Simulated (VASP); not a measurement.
# Si3Ru4 (an interface model) in VASP: single point with PBE

Aim: the single point of Si3Ru4 (an interface model) with PBE.

Everything below comes from runs of VASP 6.6.1. Logs are shortened: lines on timing, memory, paths and dates and some standing lists are left out, and cuts for length are marked.

### Step 1. The cell of the first run

The cell holds layers of an interface, 42 atoms: a = 5.470 Å, b = 8.648 Å, c = 17.614 Å, α = 90.00°, β = 90.00°, γ = 108.43°.

### Step 2. Single point, PBE

INCAR reads:

```
ALGO = Normal ; EDIFF = 1E-6
ENCUT = 400 ; GGA = PE
GGA_COMPAT = F ; ISIF = 2
ISMEAR = 0 ; LASPH = T
LCHARG = F ; LREAL = Auto
LUSENCCL = F ; LWAVE = F
NBANDS = 231 ; NELM = 120
PREC = Accurate ; SIGMA = 0.1
```

KPOINTS reads:

```
k-points
0
Gamma
  7 5 2
```

POSCAR reads:

```
Si3Ru4
1.0
    5.4697624290      0.0000000000      0.0000000000
   -2.7348812145      8.2046436436      0.0000000000
    0.0000000000      0.0000000000     17.6144974187
Si Ru
18 24
Direct
    0.3333333333      0.1666666667      0.0283857091
    0.0000000000      0.5000000000      0.0283857091
    0.6666666667      0.8333333333      0.0283857091
   -0.3333333333      0.3333333333      0.1060172517
    0.3333333333      0.6666666667      0.1060172517
    0.0000000000      0.0000000000      0.1060172517
   -0.1666666667      0.1666666667      0.1836487944
   -0.5000000000      0.5000000000      0.1836487944
    0.1666666667      0.8333333333      0.1836487944
   -0.8333333333      0.3333333333      0.2612803370
   -0.1666666667      0.6666666667      0.2612803370
   -0.5000000000      0.0000000000      0.2612803370
   -0.6666666667      0.1666666667      0.3389118796
   -1.0000000000      0.5000000000      0.3389118796
   -0.3333333333      0.8333333333      0.3389118796
   -1.3333333333      0.3333333333      0.4165434223
   -0.6666666667      0.6666666667      0.4165434223
   -1.0000000000      0.0000000000      0.4165434223
   -1.0000000000      0.0000000000      0.5664199664
   -0.7500000000      0.5000000000      0.5664199664
   -0.5000000000      0.0000000000      0.5664199664
   -1.2500000000      0.5000000000      0.5664199664
   -1.1250000004      0.2500000000      0.6119484757
   -0.8750000004      0.7500000000      0.6119484757
   -0.6250000004      0.2500000000      0.6119484757
   -1.3750000003      0.7500000000      0.6119484757
   -1.2499999993      0.0000000001      0.7022550249
   -0.9999999993      0.5000000001      0.7022550249
   -0.7499999993      0.0000000001      0.7022550249
   -1.4999999993      0.5000000001      0.7022550249
   -1.3749999997      0.2500000001      0.7477835342
   -1.1249999997      0.7500000001      0.7477835342
   -0.8749999997      0.2500000001      0.7477835342
   -1.6249999997      0.7500000001      0.7477835342
   -1.4999999987      0.0000000002      0.8380900833
   -1.2499999987      0.5000000002      0.8380900833
   -0.9999999987      0.0000000002      0.8380900833
   -1.7499999987      0.5000000002      0.8380900833
   -1.6249999990      0.2500000002      0.8836185926
   -1.3749999990      0.7500000002      0.8836185926
   -1.1249999990      0.2500000002      0.8836185926
   -1.8749999990      0.7500000002      0.8836185926
```

Potentials or basis: VASP PAW PBE potentials, release 64 (Si, Ru_pv).

On the command line:

```console
cat potpaw_PBE.64/Si/POTCAR potpaw_PBE.64/Ru_pv/POTCAR > POTCAR
mpirun -np 1 vasp_std > vasp.out
```

OUTCAR:

```text
EDIFF = 1E-6
   ENCUT = 400
   GGA = PE
   ISIF = 2
   ISMEAR = 0
   LASPH = T
   LREAL = Auto
   NELM = 120
   PREC = Accurate

 ion  position               nearest neighbor table
   1  0.333  0.167  0.028-   4 2.37   6 2.37  39 2.64
   2  0.000  0.500  0.028-   4 2.37   5 2.37
   3  0.667  0.833  0.028-   5 2.37   6 2.37  40 2.64
   4  0.667  0.333  0.106-   1 2.37   2 2.37   7 2.37   8 2.37
   5  0.333  0.667  0.106-   2 2.37   3 2.37   9 2.37   8 2.37
   6  0.000  0.000  0.106-   1 2.37   3 2.37   7 2.37   9 2.37
   7  0.833  0.167  0.184-  10 2.37  12 2.37   4 2.37   6 2.37
   8  0.500  0.500  0.184-  10 2.37  11 2.37   4 2.37   5 2.37
   9  0.167  0.833  0.184-  11 2.37  12 2.37   5 2.37   6 2.37
  10  0.167  0.333  0.261-  13 2.37   8 2.37   7 2.37  14 2.37
  11  0.833  0.667  0.261-  15 2.37   9 2.37   8 2.37  14 2.37
  12  0.500  0.000  0.261-   7 2.37   9 2.37  13 2.37  15 2.37
  13  0.333  0.167  0.339-  10 2.37  12 2.37  16 2.37  18 2.37
  14  0.000  0.500  0.339-  10 2.37  11 2.37  16 2.37  17 2.37
  15  0.667  0.833  0.339-  11 2.37  12 2.37  17 2.37  18 2.37
  16  0.667  0.333  0.417-  13 2.37  14 2.37  22 2.97
  17  0.333  0.667  0.417-  15 2.37  14 2.37  20 2.97
  18  0.000  0.000  0.417-  13 2.37  15 2.37  19 2.64
  19  0.000  0.000  0.566-  24 2.59  25 2.59  26 2.59  23 2.59  18 2.64  21 2.73  21 2.73  27 2.76
[... 32 lines left out ...]
                            27 2.76  29 2.76
  36  0.750  0.500  0.838-  41 2.59  42 2.59  39 2.59  40 2.59  32 2.60  31 2.60  38 2.73  38 2.73
                            28 2.76  30 2.76
  37  0.000  0.000  0.838-  42 2.59  39 2.59  40 2.59  41 2.59  33 2.60  32 2.60  35 2.73  35 2.73
                            29 2.76  27 2.76
  38  0.250  0.500  0.838-  39 2.59  40 2.59  41 2.59  42 2.59  34 2.60  33 2.60  36 2.73  36 2.73
                            30 2.76  28 2.76
  39  0.375  0.250  0.884-  38 2.59  37 2.59  36 2.59  35 2.59   1 2.64  41 2.73  41 2.73  31 2.76
                            33 2.76
  40  0.625  0.750  0.884-  35 2.59  38 2.59  37 2.59  36 2.59   3 2.64  42 2.73  42 2.73  32 2.76
                            34 2.76
  41  0.875  0.250  0.884-  36 2.59  35 2.59  38 2.59  37 2.59  39 2.73  39 2.73  33 2.76  31 2.76

  42  0.125  0.750  0.884-  37 2.59  36 2.59  35 2.59  38 2.59  40 2.73  40 2.73  34 2.76  32 2.76

  LATTYP: Found a base centered orthorhombic cell.
 ALAT       =     5.4697624290
 B/A-ratio  =     3.0000000000
 C/A-ratio  =     3.2203404896

  Lattice vectors:

 A1 = (   2.7348812145,  -8.2046436436,   0.0000000000)
 A2 = (   2.7348812145,   8.2046436436,   0.0000000000)
 A3 = (   0.0000000000,   0.0000000000,  17.6144974187)

Analysis of symmetry for initial positions (statically):
=====================================================================
 Subroutine PRICEL returns:
 Original cell was already a primitive cell.

 Routine SETGRP: Setting up the symmetry group for a
 base centered orthorhombic supercell.

 Subroutine GETGRP returns: Found  2 space group operations
 (whereof  2 operations were pure point group operations)
 out of a pool of  8 trial point group operations.

The static configuration has the point symmetry C_2 .

Analysis of symmetry for dynamics (positions and initial velocities):
=====================================================================
 Subroutine PRICEL returns:
 Original cell was already a primitive cell.

 Routine SETGRP: Setting up the symmetry group for a
 base centered orthorhombic supercell.

 Subroutine GETGRP returns: Found  2 space group operations
 (whereof  2 operations were pure point group operations)
 out of a pool of  8 trial point group operations.

The dynamic configuration has the point symmetry C_2 .

 Subroutine INISYM returns: Found  2 space group operations
 (whereof  2 operations are pure point group operations),
 and found     1 'primitive' translations

----------------------------------------------------------------------------------------

                                     Primitive cell

  volume of cell :     790.4938

  direct lattice vectors                    reciprocal lattice vectors
     5.469762429  0.000000000  0.000000000     0.182823297  0.060941099 -0.000000000
    -2.734881215  8.204643644  0.000000000     0.000000000  0.121882198  0.000000000
     0.000000000  0.000000000 17.614497419     0.000000000 -0.000000000  0.056771418

  length of vectors
     5.469762429  8.648453768 17.614497419     0.192712676  0.121882198  0.056771418

[... 116 lines left out ...]
|           WW  WW  A    A  R   R   N   NN  II  N   NN  G    G                |
|           W    W  A    A  R    R  N    N  II  N    N   GGGG   !!!           |
|                                                                             |
|     Your reciprocal lattice and k-lattice belong to different lattice       |
|     classes:                                                                |
|                                                                             |
|        The reciprocal lattice is base centered orthorhombic,                |
|        whereas your k-lattice is simple monoclinic.                         |
|                                                                             |
|     Results are often still useful ...                                      |
|                                                                             |
 -----------------------------------------------------------------------------

 WARNING: IBZKPT: internal override: KBLOWUP is changed to .FALSE.
      ... skipping the blow-up phase ...

 Subroutine IBZKPT returns following result:
 ===========================================

 Found     36 irreducible k-points:

 Following reciprocal coordinates:
            Coordinates               Weight
  0.000000  0.000000  0.000000      1.000000
  0.142857  0.000000  0.000000      2.000000
  0.285714  0.000000  0.000000      2.000000
  0.428571  0.000000  0.000000      2.000000
  0.000000  0.200000  0.000000      2.000000
  0.142857  0.200000  0.000000      2.000000
[... 16 lines left out ...]
  0.000000  0.200000  0.500000      2.000000
  0.142857  0.200000  0.500000      2.000000
 [... further k-points ...]
   k-points           NKPTS =     36   k-points in BZ     NKDIM =     36   number of bands    NBANDS=    231
   number of dos      NEDOS =    301   number of ions     NIONS =     42
   total plane-waves  NPLWV = 241920
   dimension x,y,z NGX =    36 NGY =   56 NGZ =  120
   dimension x,y,z NGXF=    72 NGYF=  112 NGZF=  240
   ions per type =              18  24
   NGX,Y,Z   is equivalent  to a cutoff of  10.94, 10.76, 11.33 a.u.
   NGXF,Y,Z  is equivalent  to a cutoff of  21.88, 21.53, 22.65 a.u.
 SYSTEM =  unknown system
   PREC   = accura    normal or accurate (medium, high low for compatibility)
   ISTART =      0    job   : 0-new  1-cont  2-samecut
   ICHARG =      2    charge: 1-file 2-atom 10-const
   ISPIN  =      1    spin polarized calculation?
   LNONCOLLINEAR =      F non collinear calculations
   LSORBIT =      F    spin-orbit coupling
   LASPH  =      T    aspherical Exc in radial PAW
   ENCUT  =  400.0 eV  29.40 Ry    5.42 a.u.   8.92 14.10 28.72*2*pi/ulx,y,z
   NELM   =    120;   NELMIN=  2; NELMDL= -5     # of ELM steps
   EDIFF  = 0.1E-05   stopping-criterion for ELM
   LREAL  =      T    real-space projection
   EDIFFG = 0.1E-04   stopping-criterion for IOM
   NSW    =      0    number of steps for IOM
   IBRION =     -1    ionic relax: 0-MD 1-quasi-New 2-CG
   NFREE  =      0    steps in history (QN), initial steepest desc. (CG)
   ISIF   =      2    stress and relaxation
   ISYM   =      2    0-nonsym 1-usesym 2-fastsym
   POTIM  = 0.5000    time-step for ionic-motion
   TEBEG  =    0.0;   TEEND  =   0.0 temperature during run
   PSTRESS=    0.0 pullay stress
   NELECT =     408.0000    total number of electrons
   NUPDOWN=      -1.0000    fix difference up-down
   EMIN   =  10.00;   EMAX   =-10.00  energy-range for DOS
   EFERMI =   0.00;   METHOD = LEGACY
   ISMEAR =     0;   SIGMA  =   0.10  broadening in eV -4-tet -1-fermi 0-gaus
   EFERMI_NEDOS =   21; number of points for ismear=-14 and -15
   IALGO  =     38    algorithm
   IMIX   =      4    mixing-type and parameters
     AMIX     =   0.40;   BMIX     =  1.00
     AMIX_MAG =   1.60;   BMIX_MAG =  1.00
  volume/ion in A,a.u.               =      18.82       127.01
  Fermi-wavevector in a.u.,A,eV,Ry     =   1.313194  2.481576 23.462938  1.724477
  Thomas-Fermi vector in A             =   2.443533
   LORBIT       =      0    0 simple, 1 ext, 2 COOP (PROOUT), +10 PAW based schemes
   GGA     = PE    functional components
   LHFCALC =     F    Hartree Fock is set to
   AEXX    =    0.0000 exact exchange contribution
   IVDW    =     0    specifies the selected vdW correction
   LEPSILON=     F    determine dielectric tensor
   LRPA    =     F    only Hartree local field effects (RPA)
 non-spin polarized calculation
 Gauss-broadening in eV      SIGMA  =   0.10
  energy-cutoff  :      400.00
  volume of cell :      790.49
 maximum number of plane-waves:     14402
   NGX = 17   NGY = 29   NGZ = 57

 number of electron     408.0000106 magnetization

 Free energy of the ion-electron system (eV)
  ---------------------------------------------------
  ext. energy  EPLUGINS =         0.00000000
  ---------------------------------------------------
  free energy    TOTEN  =      -300.68071990 eV

  energy without entropy =     -300.50716178  energy(sigma->0) =     -300.59394084

 E-fermi :   7.4294     XC(G=0): -10.8677

 val. band max:        7.4258581887   @ k =   0.2857   0.2000   0.5000
 cond. band min:       7.4319009300   @ k =   0.4286   0.2000   0.5000
 fundamental gap:      0.0060427414
 Fermi energy:         7.4294414870

 k-point     1 :       0.0000    0.0000    0.0000
  band No.  band energies     occupation
      1     -36.3446      2.00000
      2     -36.1842      2.00000
      3     -36.1825      2.00000
      4     -36.1815      2.00000
      5     -36.1792      2.00000
      6     -36.1349      2.00000
[... 5245 lines left out ...]
    215       8.0349      0.00000
    216       8.1183      0.00000

 [... further k-points ...]

 [bands above 216 left out]

------------------------ aborting loop because EDIFF is reached ----------------------------------------

  FORCE on cell =-STRESS in cart. coord.  units (eV):
  Direction    XX          YY          ZZ          XY          YZ          ZX
  --------------------------------------------------------------------------------------
  -------------------------------------------------------------------------------------
  Total      -18.7075973      7.8207723    -39.4551165      2.4140944      0.0000000      0.0000000
  in kB      -37.9166668     15.8511867    -79.9678592      4.8929006      0.0000000      0.0000000
  external PRESSURE =     -34.0111131 kB  Pullay stress =       0.0000000 kB

 VOLUME and BASIS-vectors are now :
 -----------------------------------------------------------------------------
  energy-cutoff  :      400.00
  volume of cell :      790.49
      direct lattice vectors                 reciprocal lattice vectors
     5.469762429  0.000000000  0.000000000     0.182823297  0.060941099 -0.000000000
    -2.734881215  8.204643644  0.000000000     0.000000000  0.121882198  0.000000000
     0.000000000  0.000000000 17.614497419     0.000000000 -0.000000000  0.056771418

 POSITION                                       TOTAL-FORCE (eV/Angst)
 -----------------------------------------------------------------------------------
      1.36744      1.36744      0.50000        -0.023093      0.520499     -1.523257
     -1.36744      4.10232      0.50000         0.000000      0.000000     -1.434087
      1.36744      6.83720      0.50000         0.023093     -0.520499     -1.523257
      2.73488      2.73488      1.86744        -0.130358      0.060100     -0.241694
     -0.00000      5.46976      1.86744         0.130358     -0.060100     -0.241694
      0.00000      0.00000      1.86744         0.000000      0.000000     -0.417147
[... 13 lines left out ...]
      0.00000      4.10232      9.97720         0.034429      0.584864     -1.107217
      2.73488      0.00000      9.97720        -0.000000      0.000000     -0.191973
      2.73488
```

Wall time 30 min (1 × NVIDIA H100 80GB with 1 thread of AMD EPYC 7R13 (Zen 3), shared host); peak memory 3.3 GiB.

Results:

| Property | Result |
| --- | --- |
| Free energy | -300.6807 eV |
| Pressure | -3.4 GPa |
| Largest force | 1.610 eV/Å |
| Band gap on the k mesh | zero (bands 204 and 205 overlap by 0.31 eV) |

Forces on the atoms (eV/Å):
```
Si  -0.023  0.520 -1.523
Si   0.000  0.000 -1.434
Si   0.023 -0.520 -1.523
Si  -0.130  0.060 -0.242
Si   0.130 -0.060 -0.242
Si   0.000  0.000 -0.417
Si   0.040  0.064  0.014
Si   0.000  0.000  0.097
Si  -0.040 -0.064  0.014
Si   0.051  0.087 -0.057
Si  -0.051 -0.087 -0.057
Si   0.000  0.000 -0.005
Si  -0.089  0.013  0.376
Si   0.000  0.000  0.200
Si   0.089 -0.013  0.376
Si   0.017  0.601  1.429
Si  -0.017 -0.601  1.429
Si   0.000  0.000  1.552
Ru   0.000  0.000 -1.428
Ru   0.034  0.585 -1.107
Ru   0.000  0.000 -0.192
Ru  -0.034 -0.585 -1.107
Ru   0.063 -0.017 -0.030
Ru  -0.063  0.017 -0.030
Ru  -0.079  0.037  0.104
Ru   0.079 -0.037  0.104
Ru  -0.148  0.033  0.434
Ru   0.000  0.000  0.230
Ru   0.148 -0.033  0.434
Ru   0.000  0.000  0.562
Ru   0.134 -0.032 -0.334
Ru   0.110 -0.045 -0.519
Ru  -0.110  0.045 -0.519
Ru  -0.134  0.032 -0.334
Ru   0.000  0.000  0.054
Ru  -0.125  0.033 -0.029
Ru   0.000  0.000 -0.126
Ru   0.125 -0.033 -0.029
Ru   0.001 -0.435  1.369
Ru  -0.001  0.435  1.369
Ru   0.088  0.352  0.571
Ru  -0.088 -0.352  0.571
```

Stress tensor (GPa, compression positive):
```
-3.79  0.49  0.00
 0.49  1.59  0.00
 0.00  0.00 -8.00
```

Levels at points of the mesh, in eV from the Fermi level:
| k point | band 201 | band 202 | band 203 | band 204 | band 205 | band 206 | band 207 | band 208 |
| --- | --- | --- | --- | --- | --- | --- | --- | --- |
| (0.00, 0.00, 0.00) | -0.09 | -0.08 | -0.03 | -0.02 | 0.28 | 0.32 | 0.44 | 0.57 |
| (0.00, 0.00, 0.50) | -0.25 | -0.19 | 0.16 | 0.21 | 0.31 | 0.34 | 0.55 | 0.57 |
